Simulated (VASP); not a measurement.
# MoSeS in VASP: single point with PBEsol+D3(BJ)

Aim: the single point of MoSeS with PBEsol+D3(BJ).

Program: VASP 6.6.1. These are calculated values, not measurements. Logs are shortened: lines on timing, memory, paths and dates and some standing lists are left out, and cuts for length are marked.

## (1) The cell of the first run

The cell holds a slab with vacuum, 3 atoms: a = 3.225 Å, b = 3.225 Å, c = 24.520 Å, α = 90.00°, β = 90.00°, γ = 120.00°.

## (2) Single point, PBEsol+D3(BJ)

INCAR reads:

```
ALGO     = Normal         # electronic algorithm
DIPOL    = 0.5 0.5 0.621
EDIFF    = 1E-6           # SCF threshold, eV
ENCUT    = 400            # plane-wave cutoff, eV
GGA      = PS             # functional
GGA_COMPAT= False        
IDIPOL   = 3            
ISIF     = 2              # what is computed and relaxed
ISMEAR   = 0              # smearing method
IVDW     = 12             # dispersion correction
LASPH    = True           # aspherical terms in the spheres
LCHARG   = False          # write CHGCAR
LDIPOL   = True         
LREAL    = False          # projectors in reciprocal space
LWAVE    = False          # write WAVECAR
NBANDS   = 20             # bands
NELM     = 120            # most SCF steps
NELMDL   = -8           
PREC     = Accurate       # precision mode
SIGMA    = 0.04           # smearing width, eV
```

KPOINTS reads:

```
k-points
0
Gamma
  12 12 1
```

POSCAR reads:

```
MoSeS
1.0
    3.2249215718      0.0000000000      0.0000000000
   -1.6124607859      2.7928640064      0.0000000000
    0.0000000000      0.0000000000     24.5200000000
Se Mo S
1 1 1
Direct
    0.3333333333      0.6666666667      0.5551206523
    0.6666666667      0.3333333333      0.6238543403
    0.3333333333      0.6666666667      0.6853983520
```

Potentials or basis: VASP PAW PBE potentials, release 64 (Se, Mo_sv, S).

The run is started by

```
> cat potpaw_PBE.64/Se/POTCAR potpaw_PBE.64/Mo_sv/POTCAR potpaw_PBE.64/S/POTCAR > POTCAR
> mpirun -np 1 vasp_std > vasp.out
```

OUTCAR:

```text
EDIFF = 1E-6
   ENCUT = 400
   GGA = PS
   ISIF = 2
   ISMEAR = 0
   IVDW = 12
   LASPH = True
   LREAL = False
   NELM = 120
   NELMDL = -8
   PREC = Accurate
 IVDW          = 12

 ion  position               nearest neighbor table
   1  0.333  0.667  0.555-   2 2.51   2 2.51   2 2.51
   2  0.667  0.333  0.624-   3 2.40   3 2.40   3 2.40   1 2.51   1 2.51   1 2.51
   3  0.333  0.667  0.685-   2 2.40   2 2.40   2 2.40

  LATTYP: Found a hexagonal cell.
 ALAT       =     3.2249215718
 C/A-ratio  =     7.6032856781

  Lattice vectors:

 A1 = (   3.2249215718,   0.0000000000,   0.0000000000)
 A2 = (  -1.6124607859,   2.7928640064,   0.0000000000)
 A3 = (   0.0000000000,   0.0000000000,  24.5200000000)

Analysis of symmetry for initial positions (statically):
=====================================================================
 Subroutine PRICEL returns:
 Original cell was already a primitive cell.

 Routine SETGRP: Setting up the symmetry group for a
 hexagonal supercell.

 Subroutine GETGRP returns: Found  6 space group operations
 (whereof  6 operations were pure point group operations)
 out of a pool of 24 trial point group operations.

The static configuration has the point symmetry C_3v.

Analysis of symmetry for dynamics (positions and initial velocities):
=====================================================================
 Subroutine PRICEL returns:
 Original cell was already a primitive cell.

 Routine SETGRP: Setting up the symmetry group for a
 hexagonal supercell.

 Subroutine GETGRP returns: Found  6 space group operations
 (whereof  6 operations were pure point group operations)
 out of a pool of 24 trial point group operations.

The dynamic configuration has the point symmetry C_3v.

 Subroutine INISYM returns: Found  6 space group operations
 (whereof  6 operations are pure point group operations),
 and found     1 'primitive' translations

----------------------------------------------------------------------------------------

                                     Primitive cell

  volume of cell :     220.8459

  direct lattice vectors                    reciprocal lattice vectors
     3.224921572  0.000000000  0.000000000     0.310085060  0.179027693  0.000000000
    -1.612460786  2.792864006  0.000000000     0.000000000  0.358055386  0.000000000
     0.000000000  0.000000000 24.520000000     0.000000000  0.000000000  0.040783034

  length of vectors
     3.224921572  3.224921572 24.520000000     0.358055386  0.358055386  0.040783034

  position of ions in fractional coordinates (direct lattice)
     0.333333333  0.666666667  0.555120652
     0.666666667  0.333333333  0.623854340
     0.333333333  0.666666667  0.685398352

  ion indices of the primitive-cell ions
   primitive index   ion index
                 1           1
                 2           2
                 3           3

----------------------------------------------------------------------------------------

 KPOINTS: k-points

Automatic generation of k-mesh.
 Grid dimensions read from file:
 generate k-points for:   12   12    1

 Generating k-lattice:

  Cartesian coordinates                     Fractional coordinates (reciprocal lattice)
     0.025840422  0.014918974  0.000000000     0.083333333 -0.000000000  0.000000000
     0.000000000  0.029837949  0.000000000     0.000000000  0.083333333  0.000000000
     0.000000000  0.000000000  0.040783034     0.000000000  0.000000000  1.000000000

  Length of vectors
     0.029837949  0.029837949  0.040783034

  Shift w.r.t. Gamma in fractional coordinates (k-lattice)
     0.000000000  0.000000000  0.000000000

 Subroutine IBZKPT returns following result:
 ===========================================

 Found     19 irreducible k-points:

 Following reciprocal coordinates:
            Coordinates               Weight
  0.000000  0.000000  0.000000      1.000000
  0.083333 -0.000000  0.000000      6.000000
  0.166667  0.000000  0.000000      6.000000
  0.250000 -0.000000  0.000000      6.000000
  0.333333 -0.000000  0.000000      6.000000
  0.416667  0.000000  0.000000      6.000000
[... 11 lines left out ...]
  0.333333  0.250000  0.000000     12.000000
  0.333333  0.333333  0.000000      2.000000
   k-points           NKPTS =     19   k-points in BZ     NKDIM =     19   number of bands    NBANDS=     20
   number of dos      NEDOS =    301   number of ions     NIONS =      3
   total plane-waves  NPLWV =  92160
   dimension x,y,z NGX =    24 NGY =   24 NGZ =  160
   dimension x,y,z NGXF=    48 NGYF=   48 NGZF=  320
   ions per type =               1   1   1
   NGX,Y,Z   is equivalent  to a cutoff of  12.37, 12.37, 10.85 a.u.
   NGXF,Y,Z  is equivalent  to a cutoff of  24.74, 24.74, 21.70 a.u.
 SYSTEM =  unknown system
   PREC   = accura    normal or accurate (medium, high low for compatibility)
   ISTART =      0    job   : 0-new  1-cont  2-samecut
   ICHARG =      2    charge: 1-file 2-atom 10-const
   ISPIN  =      1    spin polarized calculation?
   LNONCOLLINEAR =      F non collinear calculations
   LSORBIT =      F    spin-orbit coupling
   LASPH  =      T    aspherical Exc in radial PAW
   ENCUT  =  400.0 eV  29.40 Ry    5.42 a.u.   5.26  5.26 39.99*2*pi/ulx,y,z
   NELM   =    120;   NELMIN=  2; NELMDL= -8     # of ELM steps
   EDIFF  = 0.1E-05   stopping-criterion for ELM
   LREAL  =      F    real-space projection
   EDIFFG = 0.1E-04   stopping-criterion for IOM
   NSW    =      0    number of steps for IOM
   IBRION =     -1    ionic relax: 0-MD 1-quasi-New 2-CG
   NFREE  =      0    steps in history (QN), initial steepest desc. (CG)
   ISIF   =      2    stress and relaxation
   ISYM   =      2    0-nonsym 1-usesym 2-fastsym
   POTIM  = 0.5000    time-step for ionic-motion
   TEBEG  =    0.0;   TEEND  =   0.0 temperature during run
   PSTRESS=    0.0 pullay stress
   NELECT =      26.0000    total number of electrons
   NUPDOWN=      -1.0000    fix difference up-down
   EMIN   =  10.00;   EMAX   =-10.00  energy-range for DOS
   EFERMI =   0.00;   METHOD = LEGACY
   ISMEAR =     0;   SIGMA  =   0.04  broadening in eV -4-tet -1-fermi 0-gaus
   EFERMI_NEDOS =   21; number of points for ismear=-14 and -15
   IALGO  =     38    algorithm
   IMIX   =      4    mixing-type and parameters
     AMIX     =   0.40;   BMIX     =  1.00
     AMIX_MAG =   1.60;   BMIX_MAG =  1.00
  volume/ion in A,a.u.               =      73.62       496.78
  Fermi-wavevector in a.u.,A,eV,Ry     =   0.802360  1.516241  8.759188  0.643782
  Thomas-Fermi vector in A             =   1.910023
   LORBIT       =      0    0 simple, 1 ext, 2 COOP (PROOUT), +10 PAW based schemes
   GGA     = PS    functional components
   LHFCALC =     F    Hartree Fock is set to
   AEXX    =    0.0000 exact exchange contribution
   IVDW    =    12    specifies the selected vdW correction
   LEPSILON=     F    determine dielectric tensor
   LRPA    =     F    only Hartree local field effects (RPA)
 non-spin polarized calculation
 Gauss-broadening in eV      SIGMA  =   0.04
  energy-cutoff  :      400.00
  volume of cell :      220.85
 maximum number of plane-waves:      4032
 NGX is ok and might be reduce to    24
   NGX = 11   NGY = 11   NGZ = 79

 dipolmoment           0.000000      0.000000     -0.000020 electrons x Angstroem

 number of electron      25.9999998 magnetization

 dipolmoment           0.000000      0.000000      0.034894 electrons x Angstroem

 Free energy of the ion-electron system (eV)
  ---------------------------------------------------
  ext. energy  EPLUGINS =         0.00000000
  ---------------------------------------------------
  free energy    TOTEN  =       -22.47577290 eV

  energy without entropy =      -22.47577290  energy(sigma->0) =      -22.47577290

 E-fermi :  -2.2063     XC(G=0):  -3.2160

 val. band max:       -2.5777717174   @ k =   0.0000   0.0000   0.0000
 cond. band min:      -0.9999716442   @ k =   0.3333   0.3333   0.0000
 fundamental gap:      1.5778000732
 Fermi energy:        -2.2063368648

 k-point     1 :       0.0000    0.0000    0.0000
  band No.  band energies     occupation
      1     -63.2754      2.00000
      2     -37.4811      2.00000
      3     -37.2662      2.00000
      4     -37.2662      2.00000
      5     -16.9210      2.00000
      6     -15.5327      2.00000
[... 12 lines left out ...]
     19       3.0561      0.00000
     20       3.1055      0.00000

 k-point     2 :       0.0833   -0.0000    0.0000
  band No.  band energies     occupation
      1     -63.2733      2.00000
      2     -37.4765      2.00000
      3     -37.2894      2.00000
      4     -37.2715      2.00000
      5     -16.8192      2.00000
      6     -15.4842      2.00000
[... 12 lines left out ...]
     19       3.2399      0.00000
     20       3.2541      0.00000

 k-point     3 :       0.1667    0.0000    0.0000
  band No.  band energies     occupation
      1     -63.2674      2.00000
      2     -37.4639      2.00000
      3     -37.3516      2.00000
      4     -37.2859      2.00000
      5     -16.5283      2.00000
      6     -15.3465      2.00000
[... 12 lines left out ...]
     19       3.6338      0.00000
     20       3.6718      0.00000

 k-point     4 :       0.2500   -0.0000    0.0000
  band No.  band energies     occupation
      1     -63.2593      2.00000
      2     -37.4466      2.00000
      3     -37.4353      2.00000
      4     -37.3052      2.00000
      5     -16.0936      2.00000
      6     -15.1438      2.00000
[... 314 lines left out ...]
 k-point    18 :       0.3333    0.2500    0.0000
  band No.  band energies     occupation
      1     -63.2401      2.00000
      2     -37.5430      2.00000
      3     -37.4398      2.00000
      4     -37.4053      2.00000
      5     -14.8247      2.00000
      6     -14.5347      2.00000
[... 12 lines left out ...]
     19       5.3293      0.00000
     20       6.4750      0.00000

 k-point    19 :       0.3333    0.3333    0.0000
  band No.  band energies     occupation
      1     -63.2390      2.00000
      2     -37.5189      2.00000
      3     -37.4780      2.00000
      4     -37.4030      2.00000
      5     -14.7449      2.00000
      6     -14.4880      2.00000
[... 12 lines left out ...]
     19       4.6162      0.00000
     20       6.8551      0.00000

------------------------ aborting loop because EDIFF is reached ----------------------------------------

 vacuum level on the upper side and lower side of the slab       (xc-potential included)         0.334        -0.350

 Edisp (eV)   -0.78811

 E8    (eV) :    -0.5277

  FORCE on cell =-STRESS in cart. coord.  units (eV):
  Direction    XX          YY          ZZ          XY          YZ          ZX
  --------------------------------------------------------------------------------------
  -------------------------------------------------------------------------------------
  Total      -1.32196    -1.32196     0.13955    -0.00000    -0.00000     0.00000
  in kB      -9.59045    -9.59045     1.01239    -0.00000    -0.00000     0.00000
  external pressure =       -6.06 kB  Pullay stress =        0.00 kB

 VOLUME and BASIS-vectors are now :
 -----------------------------------------------------------------------------
  energy-cutoff  :      400.00
  volume of cell :      220.85
      direct lattice vectors                 reciprocal lattice vectors
     3.224921572  0.000000000  0.000000000     0.310085060  0.179027693  0.000000000
    -1.612460786  2.792864006  0.000000000     0.000000000  0.358055386  0.000000000
     0.000000000  0.000000000 24.520000000     0.000000000  0.000000000  0.040783034

 POSITION                                       TOTAL-FORCE (eV/Angst)
 -----------------------------------------------------------------------------------
     -0.00000      1.86191     13.61156         0.000000      0.000000     -0.067449
      1.61246      0.93095     15.29691         0.000000     -0.000000     -0.026753
     -0.00000      1.86191     16.80597        -0.000000     -0.000000      0.094202
 -----------------------------------------------------------------------------------
    total drift:                               -0.000000      0.000000     -0.000145

  FREE ENERGIE OF THE ION-ELECTRON SYSTEM (eV)
  ---------------------------------------------------
  free  energy   TOTEN  =       -23.2638831300 eV

  energy  without entropy=      -23.2638831300  energy(sigma->0) =      -23.26388313

 vacuum level on the upper side and lower side of the slab         3.438         2.737
```

Run time: 2.7 min. Hardware: 1 thread of AMD EPYC 7R43 (Zen 3), shared host; peak memory 0.26 GiB.

Results:

* Free energy: -23.2639 eV
* Largest force: 0.094 eV/Å
* Band gap on the k mesh: 1.58 eV (least direct gap 1.62 eV)
* Dispersion energy per atom: -0.263 eV

Forces on the atoms (eV/Å):
```
Se   0.000  0.000 -0.067
Mo   0.000  0.000 -0.027
S    0.000  0.000  0.094
```

Caveat: the PAW data sets were made with another functional, which shifts forces and pressure a little.
